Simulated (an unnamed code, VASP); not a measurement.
## One calculation of Y2Be2N, two programs

INCAR

```
SYSTEM = Y2Be2N
ALGO = Normal
EDIFF = 1E-7
ENCUT = 520
GGA = PE
ISIF = 2
ISMEAR = 0
LASPH = .TRUE.
LCHARG = .TRUE.
LELF = .TRUE.
LREAL = .FALSE.
LVHAR = .TRUE.
LWAVE = .FALSE.
NBANDS = 24
NELM = 100
PREC = Accurate
SIGMA = 0.1
```

File KPOINTS:

```
k-points
0
G
  6 6 4
  0 0 0
```

File POSCAR:

```
Y2Be2N
1.0
    3.8038512300      0.0000000000      0.0000000000
   -1.9019256200      3.2942318000      0.0000000000
    0.0000000000      0.0000000000      6.3921443400
Y Be N
2 2 1
Direct
    0.3333333300      0.6666666700      0.2893017700
    0.6666666700      0.3333333300      0.7106982300
    0.3333333300      0.6666666700      0.7706365800
    0.6666666700      0.3333333300      0.2293634200
    0.0000000000      0.0000000000      0.5000000000
```

Input for the unnamed code:

```yaml
crystal:
  lattice:
    - [3.80385123, 0.0, 0.0]
    - [-1.90192562, 3.2942318, 0.0]
    - [0.0, 0.0, 6.39214434]
  atoms:
    - { symbol: "Y", position: [0.33333333, 0.66666667, 0.28930177] }
    - { symbol: "Y", position: [0.66666667, 0.33333333, 0.71069823] }
    - { symbol: Be, position: [0.33333333, 0.66666667, 0.77063658] }
    - { symbol: Be, position: [0.66666667, 0.33333333, 0.22936342] }
    - { symbol: "N", position: [0.0, 0.0, 0.5] }
basis:
  ecutwfc: 420
kpoints:
  mp_grid: { grid: [6, 6, 4] }
hamiltonian:
  xc: pbe
scf:
  occupations: { method: gaussian, width: 0.1 }
  lower_state_search: "off"
output:
  forces: true
  stress: true
  eigenvalues: true
```

Alike in both runs: task single point; functional PBE; k mesh 6 × 6 × 4; occupations gaussian, width 0.1 eV; no spin polarisation.

|  | VASP | unnamed code |
| --- | --- | --- |
| version | VASP 6.6.1 | unnamed code |
| potentials or method | VASP PAW PBE potentials, release 64 (Y_sv, Be, N) | scalar-relativistic, plane waves, PAW |
| plane-wave cutoff (eV) | 520 | 420 |
| valence electrons in the cell | 31 | 31 |

VASP gave:

```
gap on the k mesh at the Fermi level (eV)                     : none
pressure (GPa)                                                : 16.5
traceless stress, the component that is largest in VASP (GPa) : -28.56
rms of the force components (eV/Å)                            : 0.993
```

Estimate the unnamed code's values.

gap on the k mesh at the Fermi level (eV): none; pressure (GPa): 16.5; traceless stress, the component that is largest in VASP (GPa): -28.52; rms of the force components (eV/Å): 0.993.

Atom by atom the forces differ by 0.001 eV/Å (rms over components). A gap of «none» marks a metal or a gap that the smearing closes. The functional is the same, so the differences come from potentials, cutoffs and numerics.

Run times:

- unnamed code: 1.3 s of wall time on 1 thread of an Intel Xeon 6975P-C (Granite Rapids), started by `dft run input.yaml --threads 1 --pin off --max-ram 2560MiB --backend cpu --events-out ev --progress --plain --runs-dir out`.

Each time is that of a single run on a shared host, so it is rough. A time includes anything else that the run computed. The unnamed code was a development build. These times show the scale of the cost.
